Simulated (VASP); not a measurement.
# ZrTeMo (P4/nmm) in VASP: single point with PBE

Aim: the single point of ZrTeMo with PBE.

Everything below comes from runs of VASP 6.6.1. Logs are shortened: lines on timing, memory, paths and dates and some standing lists are left out, and cuts for length are marked.

## Step 1: The cell of the first run

The structure is tetragonal, space group P4/nmm (No. 129). Conventional cell: a = 3.836 Å, b = 3.836 Å, c = 8.613 Å, α = 90.00°, β = 90.00°, γ = 90.00°. Within 3.9 Å of Zr (site symmetry 4mm) lie 4 Mo at 2.85 Å and 5 Te at 2.94 to 3.26 Å and 4 Zr at 3.84 Å. Within 3.9 Å of Te (site symmetry 4mm) lie 5 Zr at 2.94 to 3.26 Å and 8 Te at 3.44 to 3.84 Å and 4 Mo at 3.77 Å. Mo (site symmetry -4m2) has 4 Mo at 2.71 Å and 4 Zr at 2.85 Å within 3.6 Å.

## Step 2: Single point, PBE

Contents of INCAR:

```
SYSTEM = ZrTeMo
PREC = Accurate ; ENCUT = 520
EDIFF = 1E-7 ; ISMEAR = -1
SIGMA = 0.1 ; LREAL = .False.
LASPH = .True. ; NELM = 100
ALGO = Normal ; ISIF = 2
LWAVE = .False. ; LCHARG = .False.
GGA = PE ; NBANDS = 41
```

Contents of KPOINTS:

```
Automatic mesh
0
Gamma
  9 9 4
  0 0 0
```

Contents of POSCAR:

```
ZrTeMo
1.0
    3.8356030000      0.0000000000      0.0000000000
    0.0000000000      3.8356030000      0.0000000000
    0.0000000000      0.0000000000      8.6125810000
Zr Te Mo
2 2 2
Direct
    0.0000000000      0.5000000000      0.2440000000
    0.5000000000      0.0000000000      0.7560000000
    0.0000000000      0.5000000000      0.6230000000
    0.5000000000      0.0000000000      0.3770000000
    0.0000000000      0.0000000000      0.0000000000
    0.5000000000      0.5000000000      0.0000000000
```

Potentials or basis: VASP PAW PBE potentials, release 64 (Zr_sv, Te, Mo_sv).

Launch:

```bash
$ cat potpaw_PBE.64/Zr_sv/POTCAR potpaw_PBE.64/Te/POTCAR potpaw_PBE.64/Mo_sv/POTCAR > POTCAR
$ mpirun -np 1 vasp_std > vasp.out
```

OUTCAR:

```text
SYSTEM = ZrTeMo
   PREC = Accurate
   ENCUT = 520
   EDIFF = 1E-7
   ISMEAR = -1
   LREAL = .False.
   LASPH = .True.
   NELM = 100
   ISIF = 2
   GGA = PE

 ion  position               nearest neighbor table
   1  0.000  0.500  0.244-   5 2.85   6 2.85   5 2.85   6 2.85   4 2.94   4 2.94   4 2.94   4 2.94
                             3 3.26
   2  0.500  0.000  0.756-   5 2.85   6 2.85   6 2.85   5 2.85   3 2.94   3 2.94   3 2.94   3 2.94
                             4 3.26
   3  0.000  0.500  0.623-   2 2.94   2 2.94   2 2.94   2 2.94   1 3.26   4 3.44   4 3.44   4 3.44
                             4 3.44
   4  0.500  0.000  0.377-   1 2.94   1 2.94   1 2.94   1 2.94   2 3.26   3 3.44   3 3.44   3 3.44
                             3 3.44
   5  0.000  0.000  0.000-   6 2.71   6 2.71   6 2.71   6 2.71   2 2.85   2 2.85   1 2.85   1 2.85

   6  0.500  0.500  0.000-   5 2.71   5 2.71   5 2.71   5 2.71   2 2.85   1 2.85   1 2.85   2 2.85

  LATTYP: Found a simple tetragonal cell.
 ALAT       =     3.8356030000
 C/A-ratio  =     2.2454307706

  Lattice vectors:

 A1 = (   3.8356030000,   0.0000000000,   0.0000000000)
 A2 = (   0.0000000000,   3.8356030000,   0.0000000000)
 A3 = (   0.0000000000,   0.0000000000,   8.6125810000)

Analysis of symmetry for initial positions (statically):
=====================================================================
 Subroutine PRICEL returns:
 Original cell was already a primitive cell.

 Routine SETGRP: Setting up the symmetry group for a
 simple tetragonal supercell.

 Subroutine GETGRP returns: Found 16 space group operations
 (whereof  8 operations were pure point group operations)
 out of a pool of 16 trial point group operations.

The static configuration has the point symmetry D_2d.
 The point group associated with its full space group is D_4h.

Analysis of symmetry for dynamics (positions and initial velocities):
=====================================================================
 Subroutine PRICEL returns:
 Original cell was already a primitive cell.

 Routine SETGRP: Setting up the symmetry group for a
 simple tetragonal supercell.

 Subroutine GETGRP returns: Found 16 space group operations
 (whereof  8 operations were pure point group operations)
 out of a pool of 16 trial point group operations.

The dynamic configuration has the point symmetry D_2d.
 The point group associated with its full space group is D_4h.

 Subroutine INISYM returns: Found 16 space group operations
 (whereof  8 operations are pure point group operations),
 and found     1 'primitive' translations
[... 100 lines left out ...]
   LASPH  =      T    aspherical Exc in radial PAW
   ENCUT  =  520.0 eV  38.22 Ry    6.18 a.u.   7.13  7.13 16.01*2*pi/ulx,y,z
   NELM   =    100;   NELMIN=  2; NELMDL= -5     # of ELM steps
   EDIFF  = 0.1E-06   stopping-criterion for ELM
   LREAL  =      F    real-space projection
   EDIFFG = 0.1E-05   stopping-criterion for IOM
   NSW    =      0    number of steps for IOM
   IBRION =     -1    ionic relax: 0-MD 1-quasi-New 2-CG
   NFREE  =      0    steps in history (QN), initial steepest desc. (CG)
   ISIF   =      2    stress and relaxation
   ISYM   =      2    0-nonsym 1-usesym 2-fastsym
   POTIM  = 0.5000    time-step for ionic-motion
   TEBEG  =    0.0;   TEEND  =   0.0 temperature during run
   PSTRESS=    0.0 pullay stress
   NELECT =      64.0000    total number of electrons
   NUPDOWN=      -1.0000    fix difference up-down
   EMIN   =  10.00;   EMAX   =-10.00  energy-range for DOS
   EFERMI =   0.00;   METHOD = LEGACY
   ISMEAR =    -1;   SIGMA  =   0.10  broadening in eV -4-tet -1-fermi 0-gaus
   EFERMI_NEDOS =   21; number of points for ismear=-14 and -15
   IALGO  =     38    algorithm
   IMIX   =      4    mixing-type and parameters
     AMIX     =   0.40;   BMIX     =  1.00
     AMIX_MAG =   1.60;   BMIX_MAG =  1.00
  volume/ion in A,a.u.               =      21.12       142.51
  Fermi-wavevector in a.u.,A,eV,Ry     =   1.303771  2.463770 23.127435  1.699819
  Thomas-Fermi vector in A             =   2.434751
   LORBIT       =      0    0 simple, 1 ext, 2 COOP (PROOUT), +10 PAW based schemes
   GGA     = PE    functional components
   LHFCALC =     F    Hartree Fock is set to
   AEXX    =    0.0000 exact exchange contribution
   IVDW    =     0    specifies the selected vdW correction
   LEPSILON=     F    determine dielectric tensor
   LRPA    =     F    only Hartree local field effects (RPA)
 non-spin polarized calculation
  energy-cutoff  :      520.00
  volume of cell :      126.71
 maximum number of plane-waves:      3440
 NGX is ok and might be reduce to    30

 number of electron      64.0000002 magnetization

 Free energy of the ion-electron system (eV)
  ---------------------------------------------------
  ext. energy  EPLUGINS =         0.00000000
  ---------------------------------------------------
  free energy    TOTEN  =       -45.62116232 eV

  energy without entropy =      -45.43381360  energy(sigma->0) =      -45.52748796

 E-fermi :  10.1203     XC(G=0): -11.4693

 val. band max:       10.1147092177   @ k =   0.4444   0.0000   0.2500
 cond. band min:      10.1335429587   @ k =   0.4444   0.1111   0.2500
 fundamental gap:      0.0188337410
 Fermi energy:        10.1203442754

 k-point     1 :       0.0000    0.0000    0.0000
  band No.  band energies     occupation
      1     -50.2711      2.00000
      2     -50.0252      2.00000
      3     -38.6058      2.00000
      4     -38.6024      2.00000
      5     -24.7589      2.00000
      6     -24.7589      2.00000
[... 1045 lines left out ...]
     40      13.0630      0.00000
     41      13.1250      0.00000

 [... further k-points ...]
[... 5 lines left out ...]
  --------------------------------------------------------------------------------------
  -------------------------------------------------------------------------------------
  Total        1.3556418      1.3556418     10.5780935      0.0000000      0.0000000      0.0000000
  in kB       17.1417401     17.1417401    133.7572604      0.0000000      0.0000000      0.0000000
  external PRESSURE =      56.0135802 kB  Pullay stress =       0.0000000 kB

 VOLUME and BASIS-vectors are now :
 -----------------------------------------------------------------------------
  energy-cutoff  :      520.00
  volume of cell :      126.71
      direct lattice vectors                 reciprocal lattice vectors
     3.835603000  0.000000000  0.000000000     0.260715199  0.000000000  0.000000000
     0.000000000  3.835603000  0.000000000     0.000000000  0.260715199  0.000000000
     0.000000000  0.000000000  8.612581000     0.000000000  0.000000000  0.116109213

 POSITION                                       TOTAL-FORCE (eV/Angst)
 -----------------------------------------------------------------------------------
      0.00000      1.91780      2.10147         0.000000      0.000000      1.680696
      1.91780      0.00000      6.51111        -0.000000      0.000000     -1.680696
      0.00000      1.91780      5.36564        -0.000000      0.000000      0.430371
      1.91780      0.00000      3.24694        -0.000000     -0.000000     -0.430371
      0.00000      0.00000      0.00000        -0.000000      0.000000     -0.000000
      1.91780      1.91780      0.00000         0.000000      0.000000     -0.000000
 -----------------------------------------------------------------------------------
    total drift:                                0.000000      0.000000     -0.000000

  FREE ENERGIE OF THE ION-ELECTRON SYSTEM (eV)
  ---------------------------------------------------
  free  energy   TOTEN  =       -45.6211623183 eV

  energy  without entropy=      -45.4338135956  energy(sigma->0) =      -45.52748796
```

OSZICAR:

```text
N       E                     dE             d eps       ncg     rms          rms(c)
DAV:   1     0.632329049756E+03    0.63233E+03   -0.33760E+04  3738   0.151E+03
DAV:   2    -0.784412049157E+01   -0.64017E+03   -0.61926E+03  4126   0.441E+02
DAV:   3    -0.452751089738E+02   -0.37431E+02   -0.36008E+02  5601   0.852E+01
DAV:   4    -0.478380794106E+02   -0.25630E+01   -0.25512E+01  5500   0.175E+01
DAV:   5    -0.479123658857E+02   -0.74286E-01   -0.74262E-01  5018   0.295E+00    0.237E+01
DAV:   6    -0.463150921448E+02    0.15973E+01   -0.99529E+00  5540   0.127E+01    0.127E+01
DAV:   7    -0.462757261109E+02    0.39366E-01   -0.85904E+00  4442   0.117E+01    0.652E+00
DAV:   8    -0.456076417745E+02    0.66808E+00   -0.24164E+00  5070   0.582E+00    0.194E+00
DAV:   9    -0.456217890713E+02   -0.14147E-01   -0.16841E-01  4675   0.159E+00    0.128E+00
DAV:  10    -0.456211627543E+02    0.62632E-03   -0.82394E-03  5369   0.397E-01    0.840E-01
DAV:  11    -0.456212099052E+02   -0.47151E-04   -0.16219E-03  5196   0.214E-01    0.319E-01
DAV:  12    -0.456211825211E+02    0.27384E-04   -0.86881E-05  4490   0.565E-02    0.150E-01
DAV:  13    -0.456211644396E+02    0.18082E-04   -0.54193E-05  4868   0.305E-02    0.414E-02
DAV:  14    -0.456211631105E+02    0.13291E-05   -0.30605E-06  5050   0.741E-03    0.196E-02
DAV:  15    -0.456211626242E+02    0.48633E-06   -0.34278E-07  4020   0.376E-03    0.910E-03
DAV:  16    -0.456211622671E+02    0.35705E-06   -0.51505E-07  4204   0.320E-03    0.134E-03
DAV:  17    -0.456211623183E+02   -0.51182E-07   -0.27785E-08  2716   0.811E-04
   1 F= -.45621162E+02 E0= -.45527488E+02  d E =-.187349E+00
```

stdout:

```text
POSCAR found type information on POSCAR ZrTeMo
 POSCAR found :  3 types and       6 ions
 scaLAPACK will be used
 LDA part: xc-table for (Slater+PW92), standard interpolation
 POSCAR, INCAR and KPOINTS ok, starting setup
 FFT: planning ... GRIDC
 FFT: planning ... GRID_SOFT
 FFT: planning ... GRID
 WAVECAR not read
 entering main loop
```

Wall time 4.7 min (1 thread of Intel Xeon (Emerald Rapids), shared host); peak memory 0.37 GiB.

What came out:

| Item | Value |
| --- | --- |
| Free energy | -45.6212 eV |
| Pressure | 5.6 GPa |
| Largest force | 1.681 eV/Å |
| Band gap on the k mesh | zero (bands 32 and 33 overlap by 0.84 eV) |

Forces on the atoms (eV/Å):
```
Zr   0.000  0.000  1.681
Zr   0.000  0.000 -1.681
Te   0.000  0.000  0.430
Te   0.000  0.000 -0.430
Mo   0.000  0.000  0.000
Mo   0.000  0.000  0.000
```

Caveat: the stress differs along the axes, from 2 to 13 GPa; spin-orbit coupling is left out, which moves the levels of the heavy elements; forces of over 1 eV/Å act on the atoms, so gaps and moduli don't describe the material at rest.
